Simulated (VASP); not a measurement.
Crystal: Al2MoAs4.

```
Al Mo As
1.0
    -2.70411    2.70411    5.27855
     2.70411   -2.70411    5.27855
     2.70411    2.70411   -5.27855
Al Mo As
2 1 4
Direct
  0.50000 0.50000 0.00000
  0.25000 0.75000 0.50000
  0.00000 0.00000 0.00000
  0.12786 0.12739 0.51344
  0.61394 0.61441 0.48656
  0.38559 0.87214 0.99953
  0.87261 0.38606 0.00047
```

| Property | Result |
| --- | --- |
| Program | VASP 6.6.1 |
| Task | relaxation of cell and atoms |
| Functional | PBEsol |
| Potentials or basis | VASP PAW PBE potentials, release 64 (Al, Mo_sv, As) |
| Cutoff | 600 eV |
| k mesh | 6 × 6 × 6 |
| Occupations | fermi-dirac, width 0.03 eV |
| Spin | no spin polarisation |

At the start: pressure 9.6 GPa; volume 22.06 Å³/atom.

**Question.** Where does the relaxation end?

**Answer.** Over 22 steps the energy falls by 154.7 meV/atom and the volume is 22.64 Å³/atom (+2.7 %); space group I-4 (No. 82, to 0.1 Å) before and after.

Step by step:
| step | energy change (eV) | largest force (eV/Å) | pressure (GPa) | volume (Å³) |
| --- | --- | --- | --- | --- |
| 1 | 0.0000 | 1.9770 | 9.57 | 154.39 |
| 2 | -0.5960 | 0.9544 | -5.56 | 185.75 |
| 3 | -0.7730 | 1.0501 | -1.81 | 174.44 |
| 4 | -0.9426 | 0.3114 | -0.31 | 171.88 |
| 5 | -0.9515 | 0.2747 | 0.20 | 171.17 |
| 6 | -0.9642 | 0.2192 | -0.30 | 171.65 |
| 7 | -0.9748 | 0.1208 | -1.31 | 172.64 |
| 8 | -0.9805 | 0.1314 | -1.25 | 172.17 |
| 9 | -0.9964 | 0.1689 | -1.08 | 170.76 |
| 10 | -1.0227 | 0.2467 | -0.74 | 167.96 |
| 11 | -1.0510 | 0.3938 | -0.01 | 162.46 |
| 12 | -1.0521 | 0.4332 | 0.23 | 160.83 |
| 13 | -1.0706 | 0.2371 | -0.20 | 159.28 |
| 14 | -1.0726 | 0.1815 | -0.38 | 158.56 |
| 15 | -1.0781 | 0.1227 | 0.14 | 157.47 |
| 16 | -1.0789 | 0.0963 | 0.42 | 156.92 |
| 17 | -1.0814 | 0.0450 | 0.04 | 157.50 |
| 18 | -1.0814 | 0.0470 | 0.03 | 157.52 |
| 19 | -1.0818 | 0.0358 | 0.02 | 157.66 |
| 20 | -1.0823 | 0.0339 | 0.01 | 158.02 |
| 21 | -1.0826 | 0.0251 | 0.01 | 158.14 |
| 22 | -1.0830 | 0.0065 | 0.00 | 158.50 |

Final structure:
```
Al Mo As
1.0
    -2.71951    2.71950    5.35780
     2.71951   -2.71950    5.35780
     2.71950    2.71951   -5.35780
Al Mo As
2 1 4
Direct
  0.50000 0.50000 0.00000
  0.25000 0.75000 0.50000
  0.00000 0.00000 0.00000
  0.07090 0.13716 0.48391
  0.65325 0.58700 0.51609
  0.41300 0.92910 0.06626
  0.86284 0.34675 0.93374
```

Caveat: the PAW data sets were made with another functional, which shifts forces and pressure a little.

The PBEsol cell relaxation behind this (7 atoms in its input) needed 36 min of wall time on one MPI rank of AMD EPYC 9R45 (Zen 5). Launch command: `mpirun -np 1 vasp_std > vasp.out`. The host was shared with other jobs, which can slow a run.
